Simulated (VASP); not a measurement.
# Al in VASP: relaxation of the atoms with PBEsol

Aim: the relaxation of the atoms of Al with PBEsol.

All numbers are computed with VASP 6.6.1; they aren't measurements. Logs are shortened: lines on timing, memory, paths and dates and some standing lists are left out, and cuts for length are marked.

**1. The cell of the first run**

The cell holds a slab with vacuum, 5 atoms: a = 2.840 Å, b = 2.840 Å, c = 25.274 Å, α = 90.00°, β = 90.00°, γ = 120.00°.

**2. Relaxation of the atoms, PBEsol**

INCAR

```
SYSTEM = Al
PREC = Accurate ; ENCUT = 520
EDIFF = 1E-6 ; ISMEAR = -1
SIGMA = 0.1 ; LREAL = .FALSE.
LASPH = .TRUE. ; NELM = 80
ALGO = Normal ; ISIF = 2
LWAVE = .FALSE. ; LCHARG = .FALSE.
LDIPOL = .TRUE. ; IDIPOL = 3
DIPOL = 0.5 0.5 0.500 ; GGA = PS
IBRION = 2 ; NSW = 60
EDIFFG = -0.01
```

KPOINTS

```
Automatic mesh
0
G
  15 15 1
  0 0 0
```

POSCAR

```
Al
1.0
    2.8395982910      0.0000000000      0.0000000000
   -1.4197991455      2.4591642566      0.0000000000
    0.0000000000      0.0000000000     25.2741000000
Al
5
Direct
    0.8333333330      0.1666666670      0.3165297840
    0.1666666670      0.8333333330      0.4082648917
    0.5000000000      0.5000000000      0.5000000000
    0.8333333330      0.1666666670      0.5917351083
    0.1666666670      0.8333333330      0.6834702160
```

Potentials or basis: VASP PAW PBE potentials, release 64 (Al).

On the command line:

```console
> cat potpaw_PBE.64/Al/POTCAR > POTCAR
> mpirun -np 1 vasp_std > vasp.out
```

OUTCAR:

```text
SYSTEM = Al
   PREC = Accurate
   ENCUT = 520
   EDIFF = 1E-6
   ISMEAR = -1
   LREAL = .FALSE.
   LASPH = .TRUE.
   NELM = 80
   ISIF = 2
   GGA = PS
   IBRION = 2
   NSW = 60
   EDIFFG = -0.01

 ion  position               nearest neighbor table
   1  0.833  0.167  0.317-   2 2.84   2 2.84   2 2.84
   2  0.167  0.833  0.408-   1 2.84   1 2.84   1 2.84   3 2.84   3 2.84   3 2.84
   3  0.500  0.500  0.500-   2 2.84   4 2.84   2 2.84   4 2.84   2 2.84   4 2.84
   4  0.833  0.167  0.592-   5 2.84   5 2.84   5 2.84   3 2.84   3 2.84   3 2.84
   5  0.167  0.833  0.683-   4 2.84   4 2.84   4 2.84

  LATTYP: Found a hexagonal cell.
 ALAT       =     2.8395982910
 C/A-ratio  =     8.9005899462

  Lattice vectors:

 A1 = (   2.8395982910,   0.0000000000,   0.0000000000)
 A2 = (  -1.4197991455,   2.4591642566,   0.0000000000)
 A3 = (   0.0000000000,   0.0000000000,  25.2741000000)

Analysis of symmetry for initial positions (statically):
=====================================================================
 Subroutine PRICEL returns:
 Original cell was already a primitive cell.

 Routine SETGRP: Setting up the symmetry group for a
 hexagonal supercell.

 Subroutine GETGRP returns: Found 12 space group operations
 (whereof  4 operations were pure point group operations)
 out of a pool of 24 trial point group operations.

The static configuration has the point symmetry C_2h.
 The point group associated with its full space group is D_3d.

Analysis of symmetry for dynamics (positions and initial velocities):
=====================================================================
 Subroutine PRICEL returns:
 Original cell was already a primitive cell.

 Routine SETGRP: Setting up the symmetry group for a
 hexagonal supercell.

 Subroutine GETGRP returns: Found 12 space group operations
 (whereof  4 operations were pure point group operations)
 out of a pool of 24 trial point group operations.

The dynamic configuration has the point symmetry C_2h.
 The point group associated with its full space group is D_3d.

 Subroutine INISYM returns: Found 12 space group operations
 (whereof  4 operations are pure point group operations),
 and found     1 'primitive' translations

----------------------------------------------------------------------------------------

                                     Primitive cell

  volume of cell :     176.4900

  direct lattice vectors                    reciprocal lattice vectors
     2.839598291  0.000000000  0.000000000     0.352162488  0.203321107  0.000000000
    -1.419799146  2.459164257  0.000000000     0.000000000  0.406642215  0.000000000
     0.000000000  0.000000000 25.274100000     0.000000000  0.000000000  0.039566196

  length of vectors
     2.839598291  2.839598291 25.274100000     0.406642215  0.406642215  0.039566196

  position of ions in fractional coordinates (direct lattice)
     0.833333333  0.166666667  0.316529784
     0.166666667  0.833333333  0.408264892
     0.500000000  0.500000000  0.500000000
     0.833333333  0.166666667  0.591735108
     0.166666667  0.833333333  0.683470216

  ion indices of the primitive-cell ions
   primitive index   ion index
                 1           1
                 2           2
                 3           3
                 4           4
                 5           5

----------------------------------------------------------------------------------------

 KPOINTS: Automatic mesh

Automatic generation of k-mesh.
 Grid dimensions read from file:
 generate k-points for:   15   15    1

 Generating k-lattice:

  Cartesian coordinates                     Fractional coordinates (reciprocal lattice)
     0.023477499  0.013554740  0.000000000     0.066666667  0.000000000  0.000000000
     0.000000000  0.027109481  0.000000000     0.000000000  0.066666667  0.000000000
     0.000000000  0.000000000  0.039566196     0.000000000  0.000000000  1.000000000

  Length of vectors
     0.027109481  0.027109481  0.039566196

  Shift w.r.t. Gamma in fractional coordinates (k-lattice)
     0.000000000  0.000000000  0.000000000

 Subroutine IBZKPT returns following result:
 ===========================================

 Found     27 irreducible k-points:

 Following reciprocal coordinates:
            Coordinates               Weight
  0.000000  0.000000  0.000000      1.000000
  0.066667 -0.000000  0.000000      6.000000
  0.133333  0.000000  0.000000      6.000000
  0.200000  0.000000  0.000000      6.000000
  0.266667  0.000000  0.000000      6.000000
  0.333333  0.000000  0.000000      6.000000
[... 16 lines left out ...]
  0.333333  0.200000  0.000000     12.000000
  0.400000  0.200000  0.000000      6.000000
 [... further k-points ...]
   k-points           NKPTS =     27   k-points in BZ     NKDIM =     27   number of bands    NBANDS=     11
   number of dos      NEDOS =    301   number of ions     NIONS =      5
   total plane-waves  NPLWV = 110592
   dimension x,y,z NGX =    24 NGY =   24 NGZ =  192
   dimension x,y,z NGXF=    48 NGYF=   48 NGZF=  384
   ions per type =               5
   NGX,Y,Z   is equivalent  to a cutoff of  14.05, 14.05, 12.63 a.u.
   NGXF,Y,Z  is equivalent  to a cutoff of  28.10, 28.10, 25.26 a.u.
 SYSTEM =  Al
   PREC   = accura    normal or accurate (medium, high low for compatibility)
   ISTART =      0    job   : 0-new  1-cont  2-samecut
   ICHARG =      2    charge: 1-file 2-atom 10-const
   ISPIN  =      1    spin polarized calculation?
   LNONCOLLINEAR =      F non collinear calculations
   LSORBIT =      F    spin-orbit coupling
   LASPH  =      T    aspherical Exc in radial PAW
   ENCUT  =  520.0 eV  38.22 Ry    6.18 a.u.   5.28  5.28 46.99*2*pi/ulx,y,z
   NELM   =     80;   NELMIN=  2; NELMDL= -5     # of ELM steps
   EDIFF  = 0.1E-05   stopping-criterion for ELM
   LREAL  =      F    real-space projection
   EDIFFG = -.1E-01   stopping-criterion for IOM
   NSW    =     60    number of steps for IOM
   IBRION =      2    ionic relax: 0-MD 1-quasi-New 2-CG
   NFREE  =      1    steps in history (QN), initial steepest desc. (CG)
   ISIF   =      2    stress and relaxation
   ISYM   =      2    0-nonsym 1-usesym 2-fastsym
   POTIM  = 0.5000    time-step for ionic-motion
   TEBEG  =    0.0;   TEEND  =   0.0 temperature during run
   PSTRESS=    0.0 pullay stress
   NELECT =      15.0000    total number of electrons
   NUPDOWN=      -1.0000    fix difference up-down
   EMIN   =  10.00;   EMAX   =-10.00  energy-range for DOS
   EFERMI =   0.00;   METHOD = LEGACY
   ISMEAR =    -1;   SIGMA  =   0.10  broadening in eV -4-tet -1-fermi 0-gaus
   EFERMI_NEDOS =   21; number of points for ismear=-14 and -15
   IALGO  =     38    algorithm
   IMIX   =      4    mixing-type and parameters
     AMIX     =   0.40;   BMIX     =  1.00
     AMIX_MAG =   1.60;   BMIX_MAG =  1.00
  volume/ion in A,a.u.               =      35.30       238.20
  Fermi-wavevector in a.u.,A,eV,Ry     =   0.719778  1.360183  7.048910  0.518080
  Thomas-Fermi vector in A             =   1.809061
   LORBIT       =      0    0 simple, 1 ext, 2 COOP (PROOUT), +10 PAW based schemes
   GGA     = PS    functional components
   LHFCALC =     F    Hartree Fock is set to
   AEXX    =    0.0000 exact exchange contribution
   IVDW    =     0    specifies the selected vdW correction
   LEPSILON=     F    determine dielectric tensor
   LRPA    =     F    only Hartree local field effects (RPA)
 conjugate gradient relaxation of ions
 non-spin polarized calculation
  energy-cutoff  :      520.00
  volume of cell :      176.49
 maximum number of plane-waves:      4785
 NGX is ok and might be reduce to    24

--------------------------------------- Ionic step        1  -------------------------------------------

 number of electron      15.0000000 magnetization

 Free energy of the ion-electron system (eV)
  ---------------------------------------------------
  ext. energy  EPLUGINS =         0.00000000
  ---------------------------------------------------
  free energy    TOTEN  =       -19.64953750 eV

  energy without entropy =      -19.58086225  energy(sigma->0) =      -19.61519987

------------------------ aborting loop because EDIFF is reached ----------------------------------------

  FORCE on cell =-STRESS in cart. coord.  units (eV):
  Direction    XX          YY          ZZ          XY          YZ          ZX
  --------------------------------------------------------------------------------------
  -------------------------------------------------------------------------------------
  Total       -1.3982758     -1.3982758      0.7586640      0.0000000      0.0000000     -0.0000000
  in kB      -12.6935551    -12.6935551      6.8871557      0.0000000      0.0000000     -0.0000000
  external PRESSURE =      -6.1666515 kB  Pullay stress =       0.0000000 kB
[... 63 lines left out ...]
  energy  without entropy=      -19.5819581132  energy(sigma->0) =      -19.61630694

--------------------------------------- Ionic step        3  -------------------------------------------

 number of electron      15.0000000 magnetization

 dipolmoment           0.000000      0.000000      0.000000 electrons x Angstroem

------------------------ aborting loop because EDIFF is reached ----------------------------------------

  FORCE on cell =-STRESS in cart. coord.  units (eV):
  Direction    XX          YY          ZZ          XY          YZ          ZX
  --------------------------------------------------------------------------------------
  -------------------------------------------------------------------------------------
  Total       -1.4635788     -1.4635788      0.4924056      0.0000000      0.0000000      0.0000000
  in kB      -13.2863766    -13.2863766      4.4700607      0.0000000      0.0000000      0.0000000
  external PRESSURE =      -7.3675642 kB  Pullay stress =       0.0000000 kB
[... 102 lines left out ...]
  energy  without entropy=      -19.5846491183  energy(sigma->0) =      -19.61912705

--------------------------------------- Ionic step        6  -------------------------------------------

 number of electron      15.0000000 magnetization

 dipolmoment           0.000000      0.000000     -0.000000 electrons x Angstroem

 Free energy of the ion-electron system (eV)
  ---------------------------------------------------
  ext. energy  EPLUGINS =         0.00000000
  ---------------------------------------------------
  free energy    TOTEN  =       -19.65461553 eV

  energy without entropy =      -19.58552361  energy(sigma->0) =      -19.62006957

 E-fermi :   1.5481     XC(G=0):  -5.5412

 val. band max:        1.4745769682   @ k =   0.3333   0.2667   0.0000
 cond. band min:       1.5506799304   @ k =   0.2000   0.0667   0.0000
 fundamental gap:      0.0761029621
 Fermi energy:         1.5480710459

 k-point     1 :       0.0000    0.0000    0.0000
  band No.  band energies     occupation
      1      -9.4040      2.00000
      2      -8.6997      2.00000
      3      -7.5915      2.00000
      4      -6.0909      2.00000
      5      -4.1914      2.00000
      6      -2.1340      2.00000
      7       0.2646      1.99999
      8       2.6333      0.00004
      9       4.5472      0.00000
     10       5.5809      0.00000
     11       5.7151      0.00000
[... 309 lines left out ...]
 k-point    24 :       0.4000    0.2000    0.0000
  band No.  band energies     occupation
      1      -2.7512      2.00000
      2      -2.7178      2.00000
      3      -2.1031      2.00000
      4      -2.0247      2.00000
      5      -1.1745      2.00000
      6      -0.8976      2.00000
      7       0.3231      1.99999
      8       0.7621      1.99923
      9       1.7188      0.30710
     10       1.9374      0.03993
     11       2.5623      0.00008

 [... further k-points ...]

------------------------ aborting loop because EDIFF is reached ----------------------------------------

 vacuum level on the upper side and lower side of the slab       (xc-potential included)        -0.249        -0.249

  FORCE on cell =-STRESS in cart. coord.  units (eV):
  Direction    XX          YY          ZZ          XY          YZ          ZX
  --------------------------------------------------------------------------------------
  -------------------------------------------------------------------------------------
  Total       -1.6371548     -1.6371548      0.0399759      0.0000000     -0.0000000     -0.0000000
  in kB      -14.8621003    -14.8621003      0.3629017      0.0000000     -0.0000000     -0.0000000
  external PRESSURE =      -9.7870996 kB  Pullay stress =       0.0000000 kB

 VOLUME and BASIS-vectors are now :
 -----------------------------------------------------------------------------
  energy-cutoff  :      520.00
  volume of cell :      176.49
      direct lattice vectors                 reciprocal lattice vectors
     2.839598291  0.000000000  0.000000000     0.352162488  0.203321107  0.000000000
    -1.419799146  2.459164257  0.000000000     0.000000000  0.406642215  0.000000000
     0.000000000  0.000000000 25.274100000     0.000000000  0.000000000  0.039566196
[... 11 lines left out ...]
  FREE ENERGIE OF THE ION-ELECTRON SYSTEM (eV)
  ---------------------------------------------------
  free  energy   TOTEN  =       -19.6546155316 eV

  energy  without entropy=      -19.5855236075  energy(sigma->0) =      -19.62006957

 reached required accuracy - stopping structural energy minimisation

 vacuum level on the upper side and lower side of the slab         5.458         5.458
```

Run time: 3.6 min. Hardware: 1 thread of Intel Xeon 8481C, shared host; peak memory 0.33 GiB.

Results:

```
Free energy                  : -19.6546 eV
Energy gained by relaxing    : 1.0 meV/atom
Ionic steps                  : 6
Largest force after relaxing : 0.005 eV/Å
Band gap on the k mesh       : zero (an odd number of electrons rules out a gap without spin polarisation)
```

Forces in eV/Å, atoms in the order of the input:
```
Al   0.000  0.000 -0.005
Al   0.000  0.000  0.003
Al   0.000  0.000  0.000
Al   0.000  0.000 -0.003
Al   0.000  0.000  0.005
```

The path:
| step | energy change (eV) | largest force (eV/Å) | pressure (GPa) |
| --- | --- | --- | --- |
| 1 | 0.0000 | 0.1058 | -0.62 |
| 2 | -0.0011 | 0.0836 | -0.65 |
| 3 | -0.0024 | 0.0525 | -0.74 |
| 4 | -0.0029 | 0.0466 | -0.76 |
| 5 | -0.0041 | 0.0298 | -0.84 |
| 6 | -0.0051 | 0.0053 | -0.98 |

Final structure:
```xyz
5
Lattice="2.8396 0.0000 0.0000 -1.4198 2.4592 0.0000 0.0000 0.0000 25.2741" Properties=species:S:1:pos:R:3 pbc="T T T"
Al    2.1297    0.4099    7.9436
Al   -0.7099    2.0493   10.2964
Al    0.7099    1.2296   12.6371
Al    2.1297    0.4099   14.9777
Al   -0.7099    2.0493   17.3305
```

Levels at points of the mesh, in eV from the Fermi level:
```
           k point  band 3  band 4  band 5  band 6  band 7  band 8  band 9  band 10  band 11
(0.00, 0.00, 0.00)   -9.14   -7.64   -5.74   -3.68   -1.28    1.09    3.00     4.03     4.17
```

Caveat: the PAW data sets were made with another functional, which shifts forces and pressure a little.

The gap in the log of VASP goes by the Fermi energy; the results here count the filled bands.